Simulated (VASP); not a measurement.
# AgCl (Pm-3m) in VASP: single point with PBE+D3(BJ)

Aim: the single point of AgCl with PBE+D3(BJ).

Program: VASP 6.6.1. These are calculated values, not measurements. Logs are shortened: lines on timing, memory, paths and dates and some standing lists are left out, and cuts for length are marked.

## 1. The cell of the first run

Symmetry: Pm-3m, No. 221, cubic system. Conventional cell: a = 3.434 Å, b = 3.434 Å, c = 3.434 Å, α = 90.00°, β = 90.00°, γ = 90.00°. Within 3.9 Å of Ag (site symmetry m-3m) lie 8 Cl at 2.97 Å and 6 Ag at 3.43 Å. Within 3.9 Å of Cl (site symmetry m-3m) lie 8 Ag at 2.97 Å and 6 Cl at 3.43 Å.

## 2. Single point, PBE+D3(BJ)

Input file INCAR:

```
SYSTEM = AgCl
  PREC = Accurate
  ENCUT = 520
  EDIFF = 1E-6
  ISMEAR = 0
  SIGMA = 0.1
  LREAL = Auto
  LASPH = .TRUE.
  NELM = 60
  ALGO = Normal
  ISIF = 2
  LWAVE = .FALSE.
  LCHARG = .TRUE.
  GGA = PE
  IVDW = 12
  LELF = .TRUE.
  LVHAR = .TRUE.
  ISYM = 0
  NBANDS = 86
```

Input file KPOINTS:

```
Automatic mesh
0
Gamma
  2 2 2
  0.5 0.5 0.5
```

Input file POSCAR:

```
AgCl
1.0
    6.8679460000      0.0000000000      0.0000000000
    0.0000000000     -6.8679460000      0.0000000000
    0.0000000000      0.0000000000     -6.8679460000
Ag Cl
8 8
Direct
    0.0000000000      0.5000000000      0.5000000000
    0.0000000000      0.5000000000      0.0000000000
    0.0000000000      0.0000000000      0.5000000000
    0.0000000000      0.0000000000      0.0000000000
    0.5000000000      0.5000000000      0.5000000000
    0.5000000000      0.5000000000      0.0000000000
    0.5000000000      0.0000000000      0.5000000000
    0.5000000000      0.0000000000      0.0000000000
    0.2500000000      0.2500000000      0.2500000000
    0.2500000000      0.2500000000      0.7500000000
    0.2500000000      0.7500000000      0.2500000000
    0.2500000000      0.7500000000      0.7500000000
    0.7500000000      0.2500000000      0.2500000000
    0.7500000000      0.2500000000      0.7500000000
    0.7500000000      0.7500000000      0.2500000000
    0.7500000000      0.7500000000      0.7500000000
```

Potentials or basis: VASP PAW PBE potentials, release 64 (Ag, Cl).

Run with:

```sh
> cat potpaw_PBE.64/Ag/POTCAR potpaw_PBE.64/Cl/POTCAR > POTCAR
> mpirun -np 1 vasp_std > vasp.out
```

OUTCAR:

```text
SYSTEM = AgCl
   PREC = Accurate
   ENCUT = 520
   EDIFF = 1E-6
   ISMEAR = 0
   LREAL = Auto
   LASPH = .TRUE.
   NELM = 60
   ISIF = 2
   GGA = PE
   IVDW = 12
   ISYM = 0
 IVDW          = 12

 ion  position               nearest neighbor table
   1  0.000  0.500  0.500-   9 2.97  10 2.97  11 2.97  12 2.97  13 2.97  14 2.97  15 2.97  16 2.97
                             5 3.43   2 3.43   3 3.43   2 3.43   3 3.43   5 3.43
   2  0.000  0.500  0.000-   9 2.97  10 2.97  11 2.97  12 2.97  13 2.97  14 2.97  15 2.97  16 2.97
                             6 3.43   1 3.43   4 3.43   1 3.43   4 3.43   6 3.43
   3  0.000  0.000  0.500-   9 2.97  10 2.97  11 2.97  12 2.97  13 2.97  14 2.97  15 2.97  16 2.97
                             7 3.43   1 3.43   4 3.43   4 3.43   1 3.43   7 3.43
   4  0.000  0.000  0.000-   9 2.97  10 2.97  11 2.97  12 2.97  13 2.97  14 2.97  15 2.97  16 2.97
                             8 3.43   2 3.43   3 3.43   3 3.43   2 3.43   8 3.43
   5  0.500  0.500  0.500-   9 2.97  10 2.97  11 2.97  12 2.97  13 2.97  14 2.97  15 2.97  16 2.97
                             7 3.43   1 3.43   6 3.43   6 3.43   7 3.43   1 3.43
   6  0.500  0.500  0.000-   9 2.97  10 2.97  11 2.97  12 2.97  13 2.97  14 2.97  15 2.97  16 2.97
                             8 3.43   2 3.43   5 3.43   5 3.43   8 3.43   2 3.43
   7  0.500  0.000  0.500-   9 2.97  10 2.97  11 2.97  12 2.97  13 2.97  14 2.97  15 2.97  16 2.97
                             8 3.43   3 3.43   5 3.43   8 3.43   5 3.43   3 3.43
   8  0.500  0.000  0.000-   9 2.97  10 2.97  11 2.97  12 2.97  13 2.97  14 2.97  15 2.97  16 2.97
                             7 3.43   4 3.43   6 3.43   7 3.43   6 3.43   4 3.43
   9  0.250  0.250  0.250-   1 2.97   2 2.97   3 2.97   4 2.97   5 2.97   6 2.97   7 2.97   8 2.97

  10  0.250  0.250  0.750-   1 2.97   2 2.97   3 2.97   4 2.97   5 2.97   6 2.97   7 2.97   8 2.97

  11  0.250  0.750  0.250-   1 2.97   2 2.97   3 2.97   4 2.97   5 2.97   6 2.97   7 2.97   8 2.97

  12  0.250  0.750  0.750-   1 2.97   2 2.97   3 2.97   4 2.97   5 2.97   6 2.97   7 2.97   8 2.97

  13  0.750  0.250  0.250-   1 2.97   2 2.97   3 2.97   4 2.97   5 2.97   6 2.97   7 2.97   8 2.97

  14  0.750  0.250  0.750-   1 2.97   2 2.97   3 2.97   4 2.97   5 2.97   6 2.97   7 2.97   8 2.97

  15  0.750  0.750  0.250-   1 2.97   2 2.97   3 2.97   4 2.97   5 2.97   6 2.97   7 2.97   8 2.97

  16  0.750  0.750  0.750-   1 2.97   2 2.97   3 2.97   4 2.97   5 2.97   6 2.97   7 2.97   8 2.97

IMPORTANT INFORMATION: All symmetrisations will be switched off!
NOSYMM: (Re-)initialisation of all symmetry stuff for point group C_1.

----------------------------------------------------------------------------------------

                                     Primitive cell

  volume of cell :     323.9520

  direct lattice vectors                    reciprocal lattice vectors
     6.867946000  0.000000000  0.000000000     0.145603940  0.000000000  0.000000000
     0.000000000 -6.867946000  0.000000000     0.000000000 -0.145603940  0.000000000
     0.000000000  0.000000000 -6.867946000     0.000000000  0.000000000 -0.145603940

  length of vectors
     6.867946000  6.867946000  6.867946000     0.145603940  0.145603940  0.145603940

  position of ions in fractional coordinates (direct lattice)
     0.000000000  0.500000000  0.500000000
     0.000000000  0.500000000  0.000000000
     0.000000000  0.000000000  0.500000000
     0.000000000  0.000000000  0.000000000
     0.500000000  0.500000000  0.500000000
     0.500000000  0.500000000  0.000000000
[... 8 lines left out ...]
     0.750000000  0.750000000  0.250000000
     0.750000000  0.750000000  0.750000000

  ion indices of the primitive-cell ions
   primitive index   ion index
                 1           1
                 2           2
                 3           3
                 4           4
                 5           5
                 6           6
[... 8 lines left out ...]
                15          15
                16          16

----------------------------------------------------------------------------------------

 KPOINTS: Automatic mesh

Automatic generation of k-mesh.
 Grid dimensions read from file:
 generate k-points for:    2    2    2

 Generating k-lattice:

  Cartesian coordinates                     Fractional coordinates (reciprocal lattice)
     0.072801970  0.000000000  0.000000000     0.500000000  0.000000000  0.000000000
     0.000000000 -0.072801970  0.000000000     0.000000000  0.500000000  0.000000000
     0.000000000  0.000000000 -0.072801970     0.000000000  0.000000000  0.500000000

  Length of vectors
     0.072801970  0.072801970  0.072801970

  Shift w.r.t. Gamma in fractional coordinates (k-lattice)
     0.500000000  0.500000000  0.500000000

 Subroutine IBZKPT returns following result:
 ===========================================

 Found      4 irreducible k-points:

 Following reciprocal coordinates:
            Coordinates               Weight
  0.250000  0.250000  0.250000      2.000000
 -0.250000  0.250000  0.250000      2.000000
 -0.250000 -0.250000  0.250000      2.000000
  0.250000 -0.250000  0.250000      2.000000
   k-points           NKPTS =      4   k-points in BZ     NKDIM =      4   number of bands    NBANDS=     86
   number of dos      NEDOS =    301   number of ions     NIONS =     16
   total plane-waves  NPLWV = 157464
   dimension x,y,z NGX =    54 NGY =   54 NGZ =   54
   dimension x,y,z NGXF=   108 NGYF=  108 NGZF=  108
   ions per type =               8   8
   NGX,Y,Z   is equivalent  to a cutoff of  13.07, 13.07, 13.07 a.u.
   NGXF,Y,Z  is equivalent  to a cutoff of  26.14, 26.14, 26.14 a.u.
 SYSTEM =  AgCl
   PREC   = accura    normal or accurate (medium, high low for compatibility)
   ISTART =      0    job   : 0-new  1-cont  2-samecut
   ICHARG =      2    charge: 1-file 2-atom 10-const
   ISPIN  =      1    spin polarized calculation?
   LNONCOLLINEAR =      F non collinear calculations
   LSORBIT =      F    spin-orbit coupling
   LASPH  =      T    aspherical Exc in radial PAW
   ENCUT  =  520.0 eV  38.22 Ry    6.18 a.u.  12.77 12.77 12.77*2*pi/ulx,y,z
   NELM   =     60;   NELMIN=  2; NELMDL= -5     # of ELM steps
   EDIFF  = 0.1E-05   stopping-criterion for ELM
   LREAL  =      T    real-space projection
   EDIFFG = 0.1E-04   stopping-criterion for IOM
   NSW    =      0    number of steps for IOM
   IBRION =     -1    ionic relax: 0-MD 1-quasi-New 2-CG
   NFREE  =      0    steps in history (QN), initial steepest desc. (CG)
   ISIF   =      2    stress and relaxation
   ISYM   =      0    0-nonsym 1-usesym 2-fastsym
   POTIM  = 0.5000    time-step for ionic-motion
   TEBEG  =    0.0;   TEEND  =   0.0 temperature during run
   PSTRESS=    0.0 pullay stress
   NELECT =     144.0000    total number of electrons
   NUPDOWN=      -1.0000    fix difference up-down
   EMIN   =  10.00;   EMAX   =-10.00  energy-range for DOS
   EFERMI =   0.00;   METHOD = LEGACY
   ISMEAR =     0;   SIGMA  =   0.10  broadening in eV -4-tet -1-fermi 0-gaus
   EFERMI_NEDOS =   21; number of points for ismear=-14 and -15
   IALGO  =     38    algorithm
   IMIX   =      4    mixing-type and parameters
     AMIX     =   0.40;   BMIX     =  1.00
     AMIX_MAG =   1.60;   BMIX_MAG =  1.00
  volume/ion in A,a.u.               =      20.25       136.63
  Fermi-wavevector in a.u.,A,eV,Ry     =   1.249402  2.361027 21.238760  1.561005
  Thomas-Fermi vector in A             =   2.383444
   LORBIT       =      0    0 simple, 1 ext, 2 COOP (PROOUT), +10 PAW based schemes
   GGA     = PE    functional components
   LHFCALC =     F    Hartree Fock is set to
   AEXX    =    0.0000 exact exchange contribution
   IVDW    =    12    specifies the selected vdW correction
   LEPSILON=     F    determine dielectric tensor
   LRPA    =     F    only Hartree local field effects (RPA)
 non-spin polarized calculation
 Gauss-broadening in eV      SIGMA  =   0.10
  energy-cutoff  :      520.00
  volume of cell :      323.95
 maximum number of plane-waves:      8718
 NGX is ok and might be reduce to    54
   NGX = 25   NGY = 25   NGZ = 25

 number of electron     143.9999978 magnetization

 Free energy of the ion-electron system (eV)
  ---------------------------------------------------
  ext. energy  EPLUGINS =         0.00000000
  ---------------------------------------------------
  free energy    TOTEN  =       -41.16082689 eV

  energy without entropy =      -41.16082689  energy(sigma->0) =      -41.16082689

 E-fermi :   4.1987     XC(G=0): -10.3881

 val. band max:        3.6516547671   @ k =  -0.2500   0.2500   0.2500
 cond. band min:       6.3199008966   @ k =  -0.2500   0.2500   0.2500
 fundamental gap:      2.6682461295
 Fermi energy:         4.1986726920

 k-point     1 :       0.2500    0.2500    0.2500
  band No.  band energies     occupation
      1     -10.5261      2.00000
      2     -10.2265      2.00000
      3     -10.2265      2.00000
      4     -10.2265      2.00000
      5      -9.9937      2.00000
      6      -9.9937      2.00000
[... 76 lines left out ...]
     83      10.8509      0.00000
     84      10.8509      0.00000

 k-point     2 :      -0.2500    0.2500    0.2500
  band No.  band energies     occupation
      1     -10.5261      2.00000
      2     -10.2265      2.00000
      3     -10.2265      2.00000
      4     -10.2265      2.00000
      5      -9.9937      2.00000
      6      -9.9937      2.00000
[... 76 lines left out ...]
     83      10.8509      0.00000
     84      10.8509      0.00000

 k-point     3 :      -0.2500   -0.2500    0.2500
  band No.  band energies     occupation
      1     -10.5261      2.00000
      2     -10.2265      2.00000
      3     -10.2265      2.00000
      4     -10.2265      2.00000
      5      -9.9937      2.00000
      6      -9.9937      2.00000
[... 76 lines left out ...]
     83      10.8509      0.00000
     84      10.8509      0.00000

 k-point     4 :       0.2500   -0.2500    0.2500
  band No.  band energies     occupation
      1     -10.5261      2.00000
      2     -10.2265      2.00000
      3     -10.2265      2.00000
      4     -10.2265      2.00000
      5      -9.9937      2.00000
      6      -9.9937      2.00000
[... 76 lines left out ...]
     83      10.8509      0.00000
     84      10.8509      0.00000
 [bands above 84 left out]

------------------------ aborting loop because EDIFF is reached ----------------------------------------

 Edisp (eV)   -5.58426

 E8    (eV) :    -2.2333

  FORCE on cell =-STRESS in cart. coord.  units (eV):
  Direction    XX          YY          ZZ          XY          YZ          ZX
  --------------------------------------------------------------------------------------
  -------------------------------------------------------------------------------------
  Total      -6.33842    -6.33842    -6.33840    -0.00002    -0.00002    -0.00002
  in kB     -31.34807   -31.34808   -31.34798    -0.00009    -0.00009    -0.00010
  external pressure =      -31.35 kB  Pullay stress =        0.00 kB

 VOLUME and BASIS-vectors are now :
 -----------------------------------------------------------------------------
  energy-cutoff  :      520.00
  volume of cell :      323.95
      direct lattice vectors                 reciprocal lattice vectors
     6.867946000  0.000000000  0.000000000     0.145603940  0.000000000  0.000000000
     0.000000000 -6.867946000  0.000000000     0.000000000 -0.145603940  0.000000000
     0.000000000  0.000000000 -6.867946000     0.000000000  0.000000000 -0.145603940

 POSITION                                       TOTAL-FORCE (eV/Angst)
 -----------------------------------------------------------------------------------
      0.00000     -3.43397     -3.43397        -0.000002     -0.000001     -0.000002
      0.00000     -3.43397      0.00000         0.000003      0.000001      0.000003
      0.00000      0.00000     -3.43397        -0.000001      0.000000     -0.000001
      0.00000      0.00000      0.00000         0.000002     -0.000002      0.000002
      3.43397     -3.43397     -3.43397         0.000001     -0.000002      0.000001
      3.43397     -3.43397      0.00000        -0.000003      0.000001      0.000000
[... 8 lines left out ...]
      5.15096     -5.15096     -1.71699         0.000005      0.000001      0.000001
      5.15096     -5.15096     -5.15096        -0.000002     -0.000002     -0.000009
 -----------------------------------------------------------------------------------
    total drift:                                0.000002      0.000006     -0.000009

  FREE ENERGIE OF THE ION-ELECTRON SYSTEM (eV)
  ---------------------------------------------------
  free  energy   TOTEN  =       -46.7450889060 eV

  energy  without entropy=      -46.7450889060  energy(sigma->0) =      -46.74508891
```

Wall time 6.6 min (1 thread of Intel Xeon 8259CL, shared host); peak memory 0.39 GiB.

Results:

* Free energy: -46.7451 eV
* Pressure: -3.1 GPa
* Band gap on the k mesh: 2.67 eV
* Dispersion energy per atom: -0.349 eV

Caveat: the cell stands under tension; a shifted mesh leaves out Γ, where band edges can lie. A k mesh can miss the band edges.
